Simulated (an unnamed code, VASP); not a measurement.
# Ga3I: VASP beside the unnamed code

INCAR

```
  PREC = Accurate
  ENCUT = 500
  EDIFF = 1E-6
  ISMEAR = 0
  SIGMA = 0.0788
  LREAL = F
  LASPH = T
  NELM = 120
  ALGO = Normal
  ISIF = 2
  LWAVE = F
  LCHARG = F
  GGA = PE
  NBANDS = 31
  GGA_COMPAT = F
```

File KPOINTS:

```
Automatic mesh
0
Gamma
  6 6 6
```

File POSCAR:

```
Ga3I
1.0
    4.6106740000      0.0000000000      0.0000000000
    0.0000000000      4.6106740000      0.0000000000
    0.0000000000      0.0000000000      4.6106740000
Ga I
3 1
Direct
    0.0000000000      0.5000000000      0.5000000000
    0.5000000000      0.0000000000      0.5000000000
    0.5000000000      0.5000000000      0.0000000000
    0.0000000000      0.0000000000      0.0000000000
```

Input for the unnamed code:

```yaml
crystal:
  lattice:
    - [4.610674, 0.0, 0.0]
    - [0.0, 4.610674, 0.0]
    - [0.0, 0.0, 4.610674]
  atoms:
    - { symbol: Ga, position: [0.0, 0.5, 0.5] }
    - { symbol: Ga, position: [0.5, 0.0, 0.5] }
    - { symbol: Ga, position: [0.5, 0.5, 0.0] }
    - { symbol: I, position: [0.0, 0.0, 0.0] }
  symmetry: { tolerance: 0.0003 }
kpoints:
  mp_grid: { grid: [6, 6, 6], shift: [0, 0, 0] }
  band_path:
    path:
      - [0.0, 0.0, 0.0]
      - [0.0, 0.5, 0.0]
      - [0.5, 0.5, 0.0]
      - [0.0, 0.0, 0.0]
      - [0.5, 0.5, 0.5]
      - [0.0, 0.5, 0.0]
      - [0.5, 0.5, 0.5]
      - [0.5, 0.5, 0.0]
    npoints: 8
magnetization:
  spin_polarized: false
scf:
  occupations: { method: gaussian, width: 0.0788 }
  lower_state_search: "off"
  max_iter: 200
hamiltonian:
  pseudopotentials: { kind: paw }
  xc: pbe
basis:
  ecutwfc: 420
  fft_grid_basis: typed
output:
  forces: true
  stress: true
  eigenvalues: true
  bader: true
  populations: true
  elf: true
  write_potential: true
  volumetric_format: npy
  dos:
    e_range: [-12, 8]
    de: 0.05
    projected: { site_lists: { Ga: [Ga], I: [I] } }
checkpoint:
  read: saved_state
```

Alike in both runs: task single point; functional PBE; k mesh 6 × 6 × 6; occupations gaussian, width 0.0788 eV; no spin polarisation.

|  | VASP | unnamed code |
| --- | --- | --- |
| version | VASP 6.6.1 | unnamed code |
| potentials or method | VASP PAW PBE potentials, release 64 (Ga_d, I), cutoff 500 eV | PAW plane waves |
| valence electrons in the cell | 46 | 56 |

|  | VASP | unnamed code | unnamed code less VASP |
| --- | --- | --- | --- |
| pressure (GPa) | 2.4 | 2.4 | -0.02 |

VASP's potentials hold 46 valence electrons a cell and the unnamed code's 56, so a difference there can come from the potentials and not from the codes.

Spin-orbit coupling is off throughout.
